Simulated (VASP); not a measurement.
# ZrSi11O23 (a cell with a defect) in VASP: notebook

Runs on ZrSi11O23 (a cell with a defect). Level: PBE. Tasks: single point.

Program: VASP 6.6.1. These are calculated values, not measurements. Logs are shortened: lines on timing, memory, paths and dates and some standing lists are left out, and cuts for length are marked.

## 1. The cell of the first run

The cell holds a defect, 35 atoms: a = 7.454 Å, b = 7.454 Å, c = 10.042 Å, α = 70.32°, β = 70.32°, γ = 71.37°.

## 2. Single point, PBE

Input file INCAR:

```
  PREC = Accurate
  ENCUT = 520
  EDIFF = 1E-6
  ISMEAR = -1
  SIGMA = 0.01
  LREAL = Auto
  LASPH = T
  NELM = 120
  ALGO = Normal
  ISIF = 2
  LWAVE = F
  LCHARG = T
  GGA = PE
  LELF = T
  LVHAR = T
  NBANDS = 120
  GGA_COMPAT = F
```

Input file KPOINTS:

```
Automatic mesh
0
Gamma
  1 1 1
```

Input file POSCAR:

```
ZrSi11O23
1.0
   -2.5104095100      4.3481568300      5.5092742100
    5.0208190300      0.0000000000      5.5092742100
    5.0208190300      8.6963136500      0.0000000000
Si O Zr
11 23 1
Direct
    0.3973497270      0.9423036863      0.0348744402
    0.9496223980      0.4123426656      0.2762794652
   -0.0033079617     -0.0108136806      0.2672120199
    0.5175538774      0.5142007210      0.0011500934
    0.1198092338      0.5499158260      0.4550093087
    0.5840143131      0.0870056542      0.2071728606
    0.3711610795      0.9542053338      0.5426323850
    0.9225291806      0.4207054666      0.7851820573
   -0.0244662497      0.0117164759      0.7622293028
    0.1208397389      0.5708736983      0.9341676475
    0.5612429622      0.0886034356      0.6977685977
    0.1112502384      0.4459398528      0.3383014498
    0.5447017878      0.9936696341      0.0975319239
    0.0642737916      0.7898151175      0.3891478171
    0.5625918089      0.3225719738      0.1350618930
    0.1698339675      0.0135253937      0.1169630392
    0.7312748406      0.5285101574      0.3433823143
    0.3593577450      0.3078352209      0.5664538292
    0.8026841879      0.9830060183      0.2304181227
    0.4462271184      0.7056291440      0.0647803805
    0.9516939173      0.1793650503      0.3282653672
    0.4255666731      0.0461731425      0.3655444699
    0.9950333572      0.4952977984      0.0999656805
    0.0947262985      0.4624610701      0.8278283751
    0.5441993427      0.9438826964      0.6136074578
    0.0476087542      0.8077095365      0.8778488194
    0.1457345138      0.0562265717      0.6125000423
    0.7114830813      0.5377150413      0.8662676260
    0.3509959173      0.5042759063      0.9343137831
    0.7856707362      1.0091290184      0.7178430624
    0.3670377801      0.7242172148      0.5856609334
    0.9198684954      0.1896404467      0.8396606669
    0.4154914103      0.0576333427      0.8629701605
    0.9487396316      0.5005857597      0.6076844171
    0.5050955571      0.4967266049      0.5121049542
```

Potentials or basis: VASP PAW PBE potentials, release 64 (Si, O, Zr_sv).

Run with:

```
$ cat potpaw_PBE.64/Si/POTCAR potpaw_PBE.64/O/POTCAR potpaw_PBE.64/Zr_sv/POTCAR > POTCAR
$ mpirun -np 1 vasp_gam > vasp.out
```

OUTCAR:

```text
PREC = Accurate
   ENCUT = 520
   EDIFF = 1E-6
   ISMEAR = -1
   LREAL = Auto
   LASPH = T
   NELM = 120
   ISIF = 2
   GGA = PE

 ion  position               nearest neighbor table
   1  0.397  0.942  0.035-  16 1.62  20 1.63  13 1.63  33 1.63   3 3.11  11 3.12   4 3.13
   2  0.950  0.412  0.276-  17 1.61  23 1.62  21 1.63  12 1.64   5 3.08   3 3.09  35 3.37
   3  0.997  0.989  0.267-  16 1.62  21 1.63  19 1.63  14 1.63   2 3.09   1 3.11   6 3.14
   4  0.518  0.514  0.001-  20 1.62  28 1.62  29 1.63  15 1.63   8 3.09  10 3.12   1 3.13   6 3.15

   5  0.120  0.550  0.455-  12 1.63  34 1.65  14 1.65  18 2.37  35 2.99   2 3.08   8 3.09
   6  0.584  0.087  0.207-  19 1.62  13 1.63  22 1.63  15 1.64   3 3.14   4 3.15
   7  0.371  0.954  0.543-  27 1.63  31 1.63  22 1.63  25 1.64  11 2.98   9 3.03  35 3.32
   8  0.923  0.421  0.785-  28 1.62  24 1.63  32 1.63  34 1.64   9 3.02  10 3.06   5 3.09   4 3.09

   9  0.976  0.012  0.762-  27 1.62  30 1.63  26 1.63  32 1.63   8 3.02   7 3.03
  10  0.121  0.571  0.934-  23 1.62  29 1.63  24 1.63  26 1.63   8 3.06   4 3.12
  11  0.561  0.089  0.698-  25 1.63  33 1.64  30 1.64  18 2.23  35 2.97   7 2.98   1 3.12
  12  0.111  0.446  0.338-   5 1.63   2 1.64
  13  0.545  0.994  0.098-   1 1.63   6 1.63
  14  0.064  0.790  0.389-   3 1.63   5 1.65
  15  0.563  0.323  0.135-   4 1.63   6 1.64
  16  0.170  0.014  0.117-   1 1.62   3 1.62
  17  0.731  0.529  0.343-   2 1.61  35 1.96
  18  0.359  0.308  0.566-  35 1.88  11 2.23   5 2.37
  19  0.803  0.983  0.230-   6 1.62   3 1.63
  20  0.446  0.706  0.065-   4 1.62   1 1.63
  21  0.952  0.179  0.328-   3 1.63   2 1.63
  22  0.426  0.046  0.366-   6 1.63   7 1.63
  23  0.995  0.495  0.100-  10 1.62   2 1.62
  24  0.095  0.462  0.828-   8 1.63  10 1.63
[... 8 lines left out ...]
  33  0.415  0.058  0.863-   1 1.63  11 1.64
  34  0.949  0.501  0.608-   8 1.64   5 1.65
  35  0.505  0.497  0.512-  18 1.88  31 1.92  17 1.96  11 2.97   5 2.99   7 3.32   2 3.37

  LATTYP: Found a base centered monoclinic cell.
 ALAT       =    12.1085520629
 B/A-ratio  =     0.7181959996
 C/A-ratio  =     0.8293013073
 COS(beta)  =    -0.4146506542

  Lattice vectors:

 A1 = (   2.5104095100,  -4.3481568300,  -5.5092742100)
 A2 = (  -5.0208190300,   0.0000000000,  -5.5092742100)
 A3 = (   5.0208190300,   8.6963136500,   0.0000000000)

Analysis of symmetry for initial positions (statically):
=====================================================================
 Subroutine PRICEL returns:
 Original cell was already a primitive cell.

 Routine SETGRP: Setting up the symmetry group for a
 base centered monoclinic supercell.

 Subroutine GETGRP returns: Found  1 space group operations
 (whereof  1 operations were pure point group operations)
 out of a pool of  4 trial point group operations.

The static configuration has the point symmetry C_1 .

Analysis of symmetry for dynamics (positions and initial velocities):
=====================================================================
 Subroutine PRICEL returns:
 Original cell was already a primitive cell.

 Routine SETGRP: Setting up the symmetry group for a
 base centered monoclinic supercell.

 Subroutine GETGRP returns: Found  1 space group operations
 (whereof  1 operations were pure point group operations)
 out of a pool of  4 trial point group operations.

The dynamic configuration has the point symmetry C_1 .

 Subroutine INISYM returns: Found  1 space group operations
 (whereof  1 operations are pure point group operations),
 and found     1 'primitive' translations

----------------------------------------------------------------------------------------

                                     Primitive cell

  volume of cell :     481.0987

  direct lattice vectors                    reciprocal lattice vectors
    -2.510409510  4.348156830  5.509274210    -0.099585346  0.057495626  0.090756056
     5.020819030  0.000000000  5.509274210     0.099585346 -0.057495626  0.090756056
     5.020819030  8.696313650  0.000000000     0.049792673  0.086243439 -0.045378028

  length of vectors
     7.453906764  7.453906764 10.041638055     0.146491126  0.146491126  0.109436770

  position of ions in fractional coordinates (direct lattice)
     0.397349727  0.942303686  0.034874440
     0.949622398  0.412342666  0.276279465
     0.996692038  0.989186319  0.267212020
     0.517553877  0.514200721  0.001150093
     0.119809234  0.549915826  0.455009309
     0.584014313  0.087005654  0.207172861
[... 27 lines left out ...]
     0.948739632  0.500585760  0.607684417
     0.505095557  0.496726605  0.512104954

  ion indices of the primitive-cell ions
   primitive index   ion index
                 1           1
                 2           2
                 3           3
                 4           4
                 5           5
                 6           6
[... 27 lines left out ...]
                34          34
                35          35

----------------------------------------------------------------------------------------

 KPOINTS: Automatic mesh

Automatic generation of k-mesh.
 Grid dimensions read from file:
 generate k-points for:    1    1    1

 Generating k-lattice:

  Cartesian coordinates                     Fractional coordinates (reciprocal lattice)
    -0.099585346  0.057495626  0.090756056     1.000000000  0.000000000  0.000000000
     0.099585346 -0.057495626  0.090756056    -0.000000000  1.000000000  0.000000000
     0.049792673  0.086243439 -0.045378028     0.000000000  0.000000000  1.000000000

  Length of vectors
     0.146491126  0.146491126  0.109436770

  Shift w.r.t. Gamma in fractional coordinates (k-lattice)
     0.000000000  0.000000000  0.000000000

 Subroutine IBZKPT returns following result:
 ===========================================

 Found      1 irreducible k-points:

 Following reciprocal coordinates:
            Coordinates               Weight
  0.000000  0.000000  0.000000      1.000000
   k-points           NKPTS =      1   k-points in BZ     NKDIM =      1   number of bands    NBANDS=    120
   number of dos      NEDOS =    301   number of ions     NIONS =     35
   total plane-waves  NPLWV = 250880
   dimension x,y,z NGX =    56 NGY =   56 NGZ =   80
   dimension x,y,z NGXF=   112 NGYF=  112 NGZF=  160
   ions per type =              11  23   1
   NGX,Y,Z   is equivalent  to a cutoff of  12.49, 12.49, 13.24 a.u.
   NGXF,Y,Z  is equivalent  to a cutoff of  24.98, 24.98, 26.49 a.u.
 SYSTEM =  unknown system
   PREC   = accura    normal or accurate (medium, high low for compatibility)
   ISTART =      0    job   : 0-new  1-cont  2-samecut
   ICHARG =      2    charge: 1-file 2-atom 10-const
   ISPIN  =      1    spin polarized calculation?
   LNONCOLLINEAR =      F non collinear calculations
   LSORBIT =      F    spin-orbit coupling
   LASPH  =      T    aspherical Exc in radial PAW
   ENCUT  =  520.0 eV  38.22 Ry    6.18 a.u.  13.86 13.86 18.67*2*pi/ulx,y,z
   NELM   =    120;   NELMIN=  2; NELMDL= -5     # of ELM steps
   EDIFF  = 0.1E-05   stopping-criterion for ELM
   LREAL  =      T    real-space projection
   EDIFFG = 0.1E-04   stopping-criterion for IOM
   NSW    =      0    number of steps for IOM
   IBRION =     -1    ionic relax: 0-MD 1-quasi-New 2-CG
   NFREE  =      0    steps in history (QN), initial steepest desc. (CG)
   ISIF   =      2    stress and relaxation
   ISYM   =      2    0-nonsym 1-usesym 2-fastsym
   POTIM  = 0.5000    time-step for ionic-motion
   TEBEG  =    0.0;   TEEND  =   0.0 temperature during run
   PSTRESS=    0.0 pullay stress
   NELECT =     194.0000    total number of electrons
   NUPDOWN=      -1.0000    fix difference up-down
   EMIN   =  10.00;   EMAX   =-10.00  energy-range for DOS
   EFERMI =   0.00;   METHOD = LEGACY
   ISMEAR =    -1;   SIGMA  =   0.01  broadening in eV -4-tet -1-fermi 0-gaus
   EFERMI_NEDOS =   21; number of points for ismear=-14 and -15
   IALGO  =     38    algorithm
   IMIX   =      4    mixing-type and parameters
     AMIX     =   0.40;   BMIX     =  1.00
     AMIX_MAG =   1.60;   BMIX_MAG =  1.00
  volume/ion in A,a.u.               =      13.75        92.76
  Fermi-wavevector in a.u.,A,eV,Ry     =   1.209476  2.285579 19.903050  1.462833
  Thomas-Fermi vector in A             =   2.345053
   LORBIT       =      0    0 simple, 1 ext, 2 COOP (PROOUT), +10 PAW based schemes
   GGA     = PE    functional components
   LHFCALC =     F    Hartree Fock is set to
   AEXX    =    0.0000 exact exchange contribution
   IVDW    =     0    specifies the selected vdW correction
   LEPSILON=     F    determine dielectric tensor
   LRPA    =     F    only Hartree local field effects (RPA)
 non-spin polarized calculation
  energy-cutoff  :      520.00
  volume of cell :      481.10
 maximum number of plane-waves:      6470
 NGX is ok and might be reduce to    54
   NGX = 27   NGY = 27   NGZ = 37

 number of electron     193.9999995 magnetization

 Free energy of the ion-electron system (eV)
  ---------------------------------------------------
  ext. energy  EPLUGINS =         0.00000000
  ---------------------------------------------------
  free energy    TOTEN  =      -274.63679869 eV

  energy without entropy =     -274.63679869  energy(sigma->0) =     -274.63679869

 E-fermi :   2.7361     XC(G=0):  -8.9643

 val. band max:        2.4438251986   @ k =   0.0000   0.0000   0.0000
 cond. band min:       4.7919480927   @ k =   0.0000   0.0000   0.0000
 fundamental gap:      2.3481228941
 Fermi energy:         2.7361018029

 k-point     1 :       0.0000    0.0000    0.0000
  band No.  band energies     occupation
      1     -45.6362      2.00000
      2     -24.2485      2.00000
      3     -24.1107      2.00000
      4     -23.7533      2.00000
      5     -18.3605      2.00000
      6     -17.9619      2.00000
[... 101 lines left out ...]
    108       9.4373      0.00000
    109       9.6064      0.00000
 [bands above 109 left out]

------------------------ aborting loop because EDIFF is reached ----------------------------------------

  FORCE on cell =-STRESS in cart. coord.  units (eV):
  Direction    XX          YY          ZZ          XY          YZ          ZX
  --------------------------------------------------------------------------------------
  -------------------------------------------------------------------------------------
  Total       10.0336719     -6.5666652      5.2216801      2.9117448      0.9141295      0.9382690
  in kB       33.4146050    -21.8686167     17.3894840      9.6968290      3.0442769      3.1246673
  external PRESSURE =       9.6451574 kB  Pullay stress =       0.0000000 kB

 VOLUME and BASIS-vectors are now :
 -----------------------------------------------------------------------------
  energy-cutoff  :      520.00
  volume of cell :      481.10
      direct lattice vectors                 reciprocal lattice vectors
    -2.510409510  4.348156830  5.509274210    -0.099585346  0.057495626  0.090756056
     5.020819030  0.000000000  5.509274210     0.099585346 -0.057495626  0.090756056
     5.020819030  8.696313650  0.000000000     0.049792673  0.086243439 -0.045378028

 POSITION                                       TOTAL-FORCE (eV/Angst)
 -----------------------------------------------------------------------------------
      3.90872      2.03102      7.38052         0.005114     -0.002951     -0.005879
      1.07351      6.53172      7.50344        -0.038284      0.001865      0.027305
      3.80604      6.65753     10.94075        -0.007853     -0.006393     -0.026847
      1.28821      2.26041      5.68422         0.021467      0.022369      0.008153
      4.74478      4.47785      3.68970        -0.012348      0.031133      0.030332
      0.01090      4.34103      3.69683        -0.012456     -0.004236     -0.013492
[... 27 lines left out ...]
      3.18270      9.40988      7.98473        -0.004503      0.007520     -0.002284
      3.79716      6.64966      5.51931         0.021705      0.032648      0.082882
 -----------------------------------------------------------------------------------
    total drift:                               -0.000057     -0.018265      0.024325

  FREE ENERGIE OF THE ION-ELECTRON SYSTEM (eV)
  ---------------------------------------------------
  free  energy   TOTEN  =      -274.6367986938 eV

  energy  without entropy=     -274.6367986938  energy(sigma->0) =     -274.63679869
```

It took 4.2 min on 1 thread of Intel Xeon 8481C, shared host; peak memory 0.52 GiB.

What came out:

| Item | Value |
| --- | --- |
| Free energy | -274.6368 eV |
| Pressure | 1.0 GPa |
| Largest force | 0.136 eV/Å |
| Band gap on the k mesh | 2.35 eV |

Forces in eV/Å, atoms in the order of the input:
```
Si   0.005 -0.003 -0.006
Si  -0.038  0.002  0.027
Si  -0.008 -0.006 -0.027
Si   0.021  0.022  0.008
Si  -0.012  0.031  0.030
Si  -0.012 -0.004 -0.013
Si   0.025 -0.038  0.039
Si   0.028  0.007  0.008
Si   0.011  0.003 -0.043
Si  -0.006 -0.001  0.024
Si   0.003 -0.022  0.028
O   -0.004 -0.022 -0.009
O    0.004  0.000 -0.007
O   -0.033 -0.010  0.008
O   -0.007 -0.013 -0.008
O    0.002  0.030  0.003
O    0.047 -0.021  0.005
O   -0.005 -0.033 -0.131
O    0.026  0.012  0.018
O   -0.010 -0.038  0.015
O    0.014  0.003  0.006
O   -0.011  0.013 -0.004
O   -0.039  0.019 -0.013
O   -0.003 -0.012 -0.010
O   -0.026 -0.006 -0.032
O    0.000 -0.016 -0.010
O   -0.025  0.021 -0.006
O   -0.019  0.012 -0.020
O    0.025  0.009  0.000
O    0.009  0.033  0.028
O    0.020  0.000 -0.010
O   -0.014 -0.012  0.014
O    0.012 -0.001  0.006
O   -0.005  0.008 -0.002
Zr   0.022  0.033  0.083
```

Stress tensor (GPa, compression positive):
```
 3.34  0.97  0.31
 0.97 -2.19  0.30
 0.31  0.30  1.74
```

Caveat: the k points lie up to 0.92 Å⁻¹ apart.

## 3. Single point, PBE

Input file INCAR:

```
PREC = Accurate ; ENCUT = 520
EDIFF = 1E-6 ; ISMEAR = -1
SIGMA = 0.01 ; LREAL = Auto
LASPH = True ; NELM = 120
ALGO = Normal ; ISIF = 2
LWAVE = False ; LCHARG = False
GGA = PE ; NBANDS = 120
GGA_COMPAT = False
```

KPOINTS is that of step 2.

Input file POSCAR:

```
ZrSi11O23
1.0
   -2.5104095100      4.3481568300      5.5092742100
    5.0208190300      0.0000000000      5.5092742100
    5.0208190300      8.6963136500      0.0000000000
Si O Zr
11 23 1
Direct
    0.4022791256      0.9175422742      0.0374400333
    0.9161016033      0.4235245831      0.2693114176
   -0.0024928651     -0.0086851953      0.2598941873
    0.4993045189      0.4946452812      0.0088826886
    0.0791750838      0.5654011098      0.4503078518
    0.5879753108      0.0645124513      0.2068964172
    0.4037173732      0.9549523380      0.5442632059
    0.9019785563      0.4359857052      0.7802360923
    0.0038819895      0.0105231747      0.7655821499
    0.1042430738      0.5769206979      0.9370171195
    0.5996693413      0.0967187588      0.7062443818
    0.0672935812      0.4773520264      0.3269662376
    0.5527744169      0.9597113811      0.1029973365
    0.0581440625      0.8013631647      0.3901337548
    0.5608299684      0.2996245705      0.1340152149
    0.1763957161      0.0108559909      0.1127655696
    0.6965596220      0.5163280915      0.3552328776
    0.2912265378      0.4599373800      0.4841432255
    0.8104658620      0.9696707996      0.2232196773
    0.4265367545      0.6817471623      0.0771124783
    0.9439000547      0.1876397385      0.3148270222
    0.4333839218      0.0249728242      0.3672136113
    0.9488879535      0.5132868617      0.0933421214
    0.0700199461      0.5007706663      0.8136620386
    0.5715208159      1.0088866331      0.5835828910
    0.0776715967      0.8135566873      0.8866474953
    0.1805970801      0.0576568078      0.6195605161
    0.6840367818      0.5299158633      0.8671148602
    0.3261122641      0.4716986330      0.9544285160
    0.8238444528      0.9809644242      0.7250839113
    0.4215188092      0.7193185789      0.6046918640
    0.9323582970      0.1990488108      0.8344598867
    0.4447262356      0.0147310184      0.8627114756
    0.9098744052      0.5166911823      0.6048611633
    0.5036132205      0.4819842998      0.5409180171
```

Potentials or basis: VASP PAW PBE potentials, release 64 (Si, O, Zr_sv).

Run with:

```
$ cat potpaw_PBE.64/Si/POTCAR potpaw_PBE.64/O/POTCAR potpaw_PBE.64/Zr_sv/POTCAR > POTCAR
$ mpirun -np 1 vasp_gam > vasp.out
```

It took 3.4 min on 1 thread of Intel Xeon 8481C, shared host; peak memory 0.52 GiB.

Results (log left out):

| Item | Value |
| --- | --- |
| Free energy | -278.1379 eV |
| Pressure | 1.2 GPa |
| Largest force | 0.097 eV/Å |
| Band gap on the k mesh | 3.40 eV |

Forces on the atoms (eV/Å):
```
Si   0.001 -0.003 -0.006
Si  -0.013 -0.010  0.001
Si   0.008  0.007 -0.005
Si   0.002  0.012  0.003
Si  -0.004 -0.010  0.004
Si  -0.011 -0.003  0.000
Si   0.013 -0.032  0.015
Si   0.019 -0.007  0.004
Si   0.010  0.022 -0.007
Si  -0.020 -0.008  0.000
Si   0.003 -0.024  0.017
O    0.012 -0.004 -0.006
O    0.015 -0.011 -0.006
O   -0.011 -0.009 -0.005
O   -0.013 -0.004 -0.010
O    0.002  0.017 -0.003
O   -0.010 -0.024  0.018
O   -0.004 -0.016 -0.027
O    0.013  0.005  0.009
O    0.002 -0.014  0.007
O    0.000 -0.014  0.007
O   -0.005  0.010  0.010
O   -0.011  0.012  0.001
O    0.006 -0.003 -0.006
O    0.008  0.005  0.004
O   -0.005 -0.007 -0.001
O    0.000  0.008  0.001
O   -0.003  0.012 -0.007
O    0.007  0.010  0.010
O    0.002  0.003 -0.002
O    0.032  0.000  0.004
O   -0.003 -0.007  0.003
O   -0.005  0.003  0.003
O   -0.012 -0.006 -0.002
Zr  -0.023  0.090 -0.029
```

Stress tensor (GPa, compression positive):
```
 2.35 -0.41 -0.11
-0.41  0.03  0.72
-0.11  0.72  1.08
```

Levels at points of the mesh, in eV from the valence-band top:
| k point | band 95 | band 96 | band 97 | band 98 | band 99 | band 100 |
| --- | --- | --- | --- | --- | --- | --- |
| (0.00, 0.00, 0.00) | -1.75 | -1.70 | 0.00 | 3.40 | 3.67 | 4.17 |

Caveat: the k points lie up to 0.92 Å⁻¹ apart.
